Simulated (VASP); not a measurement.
Wanted: the native input for a VASP 6.6.1 run.

```
Task                   : single point
Functional             : PBEsol
Potentials or basis    : VASP PAW PBE potentials, release 64 (Zn)
Cutoff                 : 520 eV
k mesh                 : 14 × 14 × 7
Occupations            : methfessel-paxton, width 0.1 eV
Spin                   : no spin polarisation
Dipole correction      : no
Further INCAR settings : ALGO = Normal; EDIFF = 1e-06; NBANDS = 19
```

The structure of Zn lies in POSCAR:

```
Zn
1.0
    2.6236937559      0.0000000000      0.0000000000
   -1.3118468780      2.2721854444      0.0000000000
    0.0000000000      0.0000000000      4.6080159295
Zn
2
Direct
    0.3333333333      0.6666666667      0.2500000000
    0.6666666667      0.3333333333      0.7500000000
```

These files were run (other wordings do the same):

INCAR

```
SYSTEM = Zn
ALGO = Normal ; EDIFF = 1E-6
ENCUT = 520 ; GGA = PS
ISIF = 2 ; ISMEAR = 1
LASPH = .TRUE. ; LCHARG = .TRUE.
LELF = .TRUE. ; LREAL = .FALSE.
LVHAR = .TRUE. ; LWAVE = .FALSE.
NBANDS = 19 ; NELM = 80
PREC = Accurate ; SIGMA = 0.1
```

KPOINTS

```
k-points
0
G
  14 14 7
  0 0 0
```

Potentials or basis: VASP PAW PBE potentials, release 64 (Zn).

Launch:

```console
$ cat potpaw_PBE.64/Zn/POTCAR > POTCAR
$ mpirun -np 1 vasp_std > vasp.out
```

It gave:

The pressure is 2.5 GPa. The band gap on the k mesh is zero (bands 12 and 13 overlap by 3.65 eV).

Caveat: the PAW data sets were made with another functional, which shifts forces and pressure a little.

Run time: 42 s on 1 thread of Intel(R) Xeon(R) Platinum 8259CL CPU @ 2.50GHz (Skylake/Cascade Lake), with other jobs on the host, peak memory 0.16 GiB.
